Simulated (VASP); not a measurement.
# Ga2I (P4/nmm) in VASP: further runs

Ga2I is run at these levels: PBE; tasks: single point.

All numbers are computed with VASP 6.6.1; they aren't measurements. Logs are shortened: lines on timing, memory, paths and dates and some standing lists are left out, and cuts for length are marked.

## 1. The cell of the first run

It takes space group P4/nmm (No. 129, tetragonal). The conventional cell has a = 4.161 Å, b = 4.161 Å, c = 8.523 Å, α = 90.00°, β = 90.00°, γ = 90.00°. Within 3.9 Å of Ga (site symmetry 4mm) lie 5 I at 2.99 to 3.45 Å and 4 Ga at 3.50 Å. Ga (site symmetry -4m2) has 8 Ga at 2.94 to 3.50 Å and 4 I at 3.07 Å within 3.9 Å. Within 3.9 Å of I (site symmetry 4mm) lie 9 Ga at 2.99 to 3.45 Å.

## 2. Single point, PBE

File INCAR:

```
SYSTEM = Ga2I
PREC = Accurate
ENCUT = 500
EDIFF = 1E-6
ISMEAR = -1
SIGMA = 0.1
LREAL = .False.
LASPH = .True.
NELM = 120
ALGO = Normal
ISIF = 2
LWAVE = .False.
LCHARG = .True.
GGA = PE
LELF = .True.
LVHAR = .True.
NBANDS = 42
GGA_COMPAT = .False.
```

File KPOINTS:

```
regular mesh
0
Gamma
  4 4 2
  0 0 0
```

File POSCAR:

```
Ga2I
1.0
    4.1613300000      0.0000000000      0.0000000000
    0.0000000000      4.1613300000      0.0000000000
    0.0000000000      0.0000000000      8.5229660000
Ga I
4 2
Direct
    0.0000000000      0.5000000000      0.3300000000
    0.5000000000      0.0000000000      0.6700000000
    0.0000000000      0.0000000000      0.0000000000
    0.5000000000      0.5000000000      0.0000000000
    0.0000000000      0.5000000000      0.7350000000
    0.5000000000      0.0000000000      0.2650000000
```

Potentials or basis: VASP PAW PBE potentials, release 64 (Ga_d, I).

Launch:

```bash
cat potpaw_PBE.64/Ga_d/POTCAR potpaw_PBE.64/I/POTCAR > POTCAR
mpirun -np 1 vasp_std > vasp.out
```

OUTCAR:

```text
SYSTEM = Ga2I
   PREC = Accurate
   ENCUT = 500
   EDIFF = 1E-6
   ISMEAR = -1
   LREAL = .False.
   LASPH = .True.
   NELM = 120
   ISIF = 2
   GGA = PE

 ion  position               nearest neighbor table
   1  0.000  0.500  0.330-   6 2.99   6 2.99   6 2.99   6 2.99
   2  0.500  0.000  0.670-   5 2.99   5 2.99   5 2.99   5 2.99
   3  0.000  0.000  0.000-   5 3.07   6 3.07   5 3.07   6 3.07
   4  0.500  0.500  0.000-   5 3.07   6 3.07   6 3.07   5 3.07
   5  0.000  0.500  0.735-   2 2.99   2 2.99   2 2.99   2 2.99   3 3.07   4 3.07   4 3.07   3 3.07

   6  0.500  0.000  0.265-   1 2.99   1 2.99   1 2.99   1 2.99   4 3.07   4 3.07   3 3.07   3 3.07

  LATTYP: Found a simple tetragonal cell.
 ALAT       =     4.1613300000
 C/A-ratio  =     2.0481350914

  Lattice vectors:

 A1 = (   4.1613300000,   0.0000000000,   0.0000000000)
 A2 = (   0.0000000000,   4.1613300000,   0.0000000000)
 A3 = (   0.0000000000,   0.0000000000,   8.5229660000)

Analysis of symmetry for initial positions (statically):
=====================================================================
 Subroutine PRICEL returns:
 Original cell was already a primitive cell.

 Routine SETGRP: Setting up the symmetry group for a
 simple tetragonal supercell.

 Subroutine GETGRP returns: Found 16 space group operations
 (whereof  8 operations were pure point group operations)
 out of a pool of 16 trial point group operations.

The static configuration has the point symmetry D_2d.
 The point group associated with its full space group is D_4h.

Analysis of symmetry for dynamics (positions and initial velocities):
=====================================================================
 Subroutine PRICEL returns:
 Original cell was already a primitive cell.

 Routine SETGRP: Setting up the symmetry group for a
 simple tetragonal supercell.

 Subroutine GETGRP returns: Found 16 space group operations
 (whereof  8 operations were pure point group operations)
 out of a pool of 16 trial point group operations.

The dynamic configuration has the point symmetry D_2d.
 The point group associated with its full space group is D_4h.

 Subroutine INISYM returns: Found 16 space group operations
 (whereof  8 operations are pure point group operations),
 and found     1 'primitive' translations

----------------------------------------------------------------------------------------

                                     Primitive cell

  volume of cell :     147.5894

  direct lattice vectors                    reciprocal lattice vectors
     4.161330000  0.000000000  0.000000000     0.240307786  0.000000000  0.000000000
     0.000000000  4.161330000  0.000000000     0.000000000  0.240307786  0.000000000
     0.000000000  0.000000000  8.522966000     0.000000000  0.000000000  0.117330047

  length of vectors
     4.161330000  4.161330000  8.522966000     0.240307786  0.240307786  0.117330047

  position of ions in fractional coordinates (direct lattice)
     0.000000000  0.500000000  0.330000000
     0.500000000  0.000000000  0.670000000
     0.000000000  0.000000000  0.000000000
     0.500000000  0.500000000  0.000000000
     0.000000000  0.500000000  0.735000000
     0.500000000  0.000000000  0.265000000

  ion indices of the primitive-cell ions
   primitive index   ion index
                 1           1
                 2           2
                 3           3
                 4           4
                 5           5
                 6           6

----------------------------------------------------------------------------------------

 KPOINTS: regular mesh

Automatic generation of k-mesh.
 Grid dimensions read from file:
 generate k-points for:    4    4    2

 Generating k-lattice:

  Cartesian coordinates                     Fractional coordinates (reciprocal lattice)
     0.060076947  0.000000000  0.000000000     0.250000000  0.000000000  0.000000000
     0.000000000  0.060076947  0.000000000     0.000000000  0.250000000  0.000000000
     0.000000000  0.000000000  0.058665023     0.000000000  0.000000000  0.500000000

  Length of vectors
     0.060076947  0.060076947  0.058665023

  Shift w.r.t. Gamma in fractional coordinates (k-lattice)
     0.000000000  0.000000000  0.000000000

 Subroutine IBZKPT returns following result:
 ===========================================

 Found     12 irreducible k-points:

 Following reciprocal coordinates:
            Coordinates               Weight
  0.000000  0.000000  0.000000      1.000000
  0.250000  0.000000  0.000000      4.000000
  0.500000  0.000000  0.000000      2.000000
  0.250000  0.250000  0.000000      4.000000
  0.500000  0.250000  0.000000      4.000000
  0.500000  0.500000  0.000000      1.000000
  0.000000  0.000000  0.500000      1.000000
  0.250000  0.000000  0.500000      4.000000
  0.500000  0.000000  0.500000      2.000000
  0.250000  0.250000  0.500000      4.000000
  0.500000  0.250000  0.500000      4.000000
  0.500000  0.500000  0.500000      1.000000
   k-points           NKPTS =     12   k-points in BZ     NKDIM =     12   number of bands    NBANDS=     42
   number of dos      NEDOS =    301   number of ions     NIONS =      6
   total plane-waves  NPLWV =  57600
   dimension x,y,z NGX =    30 NGY =   30 NGZ =   64
   dimension x,y,z NGXF=    60 NGYF=   60 NGZF=  128
   ions per type =               4   2
   NGX,Y,Z   is equivalent  to a cutoff of  11.99, 11.99, 12.48 a.u.
   NGXF,Y,Z  is equivalent  to a cutoff of  23.97, 23.97, 24.97 a.u.
 SYSTEM =  Ga2I
   PREC   = accura    normal or accurate (medium, high low for compatibility)
   ISTART =      0    job   : 0-new  1-cont  2-samecut
   ICHARG =      2    charge: 1-file 2-atom 10-const
   ISPIN  =      1    spin polarized calculation?
   LNONCOLLINEAR =      F non collinear calculations
   LSORBIT =      F    spin-orbit coupling
   LASPH  =      T    aspherical Exc in radial PAW
   ENCUT  =  500.0 eV  36.75 Ry    6.06 a.u.   7.59  7.59 15.54*2*pi/ulx,y,z
   NELM   =    120;   NELMIN=  2; NELMDL= -5     # of ELM steps
   EDIFF  = 0.1E-05   stopping-criterion for ELM
   LREAL  =      F    real-space projection
   EDIFFG = 0.1E-04   stopping-criterion for IOM
   NSW    =      0    number of steps for IOM
   IBRION =     -1    ionic relax: 0-MD 1-quasi-New 2-CG
   NFREE  =      0    steps in history (QN), initial steepest desc. (CG)
   ISIF   =      2    stress and relaxation
   ISYM   =      2    0-nonsym 1-usesym 2-fastsym
   POTIM  = 0.5000    time-step for ionic-motion
   TEBEG  =    0.0;   TEEND  =   0.0 temperature during run
   PSTRESS=    0.0 pullay stress
   NELECT =      66.0000    total number of electrons
   NUPDOWN=      -1.0000    fix difference up-down
   EMIN   =  10.00;   EMAX   =-10.00  energy-range for DOS
   EFERMI =   0.00;   METHOD = LEGACY
   ISMEAR =    -1;   SIGMA  =   0.10  broadening in eV -4-tet -1-fermi 0-gaus
   EFERMI_NEDOS =   21; number of points for ismear=-14 and -15
   IALGO  =     38    algorithm
   IMIX   =      4    mixing-type and parameters
     AMIX     =   0.40;   BMIX     =  1.00
     AMIX_MAG =   1.60;   BMIX_MAG =  1.00
  volume/ion in A,a.u.               =      24.60       166.00
  Fermi-wavevector in a.u.,A,eV,Ry     =   1.251904  2.365756 21.323925  1.567264
  Thomas-Fermi vector in A             =   2.385830
   LORBIT       =      0    0 simple, 1 ext, 2 COOP (PROOUT), +10 PAW based schemes
   GGA     = PE    functional components
   LHFCALC =     F    Hartree Fock is set to
   AEXX    =    0.0000 exact exchange contribution
   IVDW    =     0    specifies the selected vdW correction
   LEPSILON=     F    determine dielectric tensor
   LRPA    =     F    only Hartree local field effects (RPA)
 non-spin polarized calculation
  energy-cutoff  :      500.00
  volume of cell :      147.59
 maximum number of plane-waves:      3773
   NGX = 15   NGY = 15   NGZ = 31

 number of electron      65.9999954 magnetization

 Free energy of the ion-electron system (eV)
  ---------------------------------------------------
  ext. energy  EPLUGINS =         0.00000000
  ---------------------------------------------------
  free energy    TOTEN  =       -13.44750522 eV

  energy without entropy =      -13.36188510  energy(sigma->0) =      -13.40469516

 E-fermi :   6.1324     XC(G=0):  -9.9617

 val. band max:        6.0870785333   @ k =   0.5000   0.2500   0.0000
 cond. band min:       6.1411857462   @ k =   0.2500   0.0000   0.5000
 fundamental gap:      0.0541072130
 Fermi energy:         6.1323944626

 k-point     1 :       0.0000    0.0000    0.0000
  band No.  band energies     occupation
      1      -9.1690      2.00000
      2      -9.1387      2.00000
      3      -9.0020      2.00000
      4      -8.9964      2.00000
      5      -8.9915      2.00000
      6      -8.9896      2.00000
[... 34 lines left out ...]
     41      10.6459      0.00000
     42      10.6459      0.00000

 k-point     2 :       0.2500    0.0000    0.0000
  band No.  band energies     occupation
      1      -9.0991      2.00000
      2      -9.0781      2.00000
      3      -9.0058      2.00000
      4      -9.0008      2.00000
      5      -8.9907      2.00000
      6      -8.9856      2.00000
[... 34 lines left out ...]
     41       9.7794      0.00000
     42      11.2749      0.00000

 k-point     3 :       0.5000    0.0000    0.0000
  band No.  band energies     occupation
      1      -9.0343      2.00000
      2      -9.0343      2.00000
      3      -9.0117      2.00000
      4      -9.0117      2.00000
      5      -8.9867      2.00000
      6      -8.9867      2.00000
[... 357 lines left out ...]
      4      -8.9797      2.00000
      5      -8.9721      2.00000
      6      -8.9721      2.00000
[... 34 lines left out ...]
     41      10.6290      0.00000
     42      10.6290      0.00000

 k-point    12 :       0.5000    0.5000    0.5000
  band No.  band energies     occupation
      1      -9.2356      2.00000
      2      -9.2356      2.00000
      3      -8.9712      2.00000
      4      -8.9712      2.00000
      5      -8.9668      2.00000
      6      -8.9668      2.00000
[... 34 lines left out ...]
     41      11.8974      0.00000
     42      11.8974      0.00000

------------------------ aborting loop because EDIFF is reached ----------------------------------------

  FORCE on cell =-STRESS in cart. coord.  units (eV):
  Direction    XX          YY          ZZ          XY          YZ          ZX
  --------------------------------------------------------------------------------------
  -------------------------------------------------------------------------------------
  Total        8.0886193      8.0886193      9.4631592      0.0000000      0.0000000      0.0000000
  in kB       87.8071554     87.8071554    102.7286685      0.0000000      0.0000000      0.0000000
  external PRESSURE =      92.7809931 kB  Pullay stress =       0.0000000 kB

 VOLUME and BASIS-vectors are now :
 -----------------------------------------------------------------------------
  energy-cutoff  :      500.00
  volume of cell :      147.59
      direct lattice vectors                 reciprocal lattice vectors
     4.161330000  0.000000000  0.000000000     0.240307786  0.000000000  0.000000000
     0.000000000  4.161330000  0.000000000     0.000000000  0.240307786  0.000000000
     0.000000000  0.000000000  8.522966000     0.000000000  0.000000000  0.117330047

 POSITION                                       TOTAL-FORCE (eV/Angst)
 -----------------------------------------------------------------------------------
      0.00000      2.08067      2.81258         0.000000     -0.000000      0.113738
      2.08067      0.00000      5.71039        -0.000000     -0.000000     -0.113738
      0.00000      0.00000      0.00000         0.000000     -0.000000      0.000000
      2.08067      2.08067      0.00000         0.000000      0.000000      0.000000
      0.00000      2.08067      6.26438        -0.000000     -0.000000     -1.473282
      2.08067      0.00000      2.25859         0.000000     -0.000000      1.473282
 -----------------------------------------------------------------------------------
    total drift:                                0.000000      0.000000     -0.000000

  FREE ENERGIE OF THE ION-ELECTRON SYSTEM (eV)
  ---------------------------------------------------
  free  energy   TOTEN  =       -13.4475052170 eV

  energy  without entropy=      -13.3618851028  energy(sigma->0) =      -13.40469516
```

Run time: 97 s. Hardware: 1 thread of Intel Xeon 8481C, shared host; peak memory 0.25 GiB.

Results:

| Property | Result |
| --- | --- |
| Free energy | -13.4475 eV |
| Pressure | 9.3 GPa |
| Largest force | 1.473 eV/Å |
| Band gap on the k mesh | zero (bands 33 and 34 overlap by 2.07 eV) |

Forces on the atoms (eV/Å):
```
Ga   0.000  0.000  0.114
Ga   0.000  0.000 -0.114
Ga   0.000  0.000  0.000
Ga   0.000  0.000  0.000
I    0.000  0.000 -1.473
I    0.000  0.000  1.473
```

Caveat: the k points lie up to 0.38 Å⁻¹ apart, too coarse for converged energies and pressures of a metal; spin-orbit coupling is left out, which moves the levels of the heavy elements; forces of over 1 eV/Å act on the atoms, so gaps and moduli don't describe the material at rest.

[end of part 1 of 2]

The gap in the log of VASP goes by the Fermi energy; the results here count the filled bands.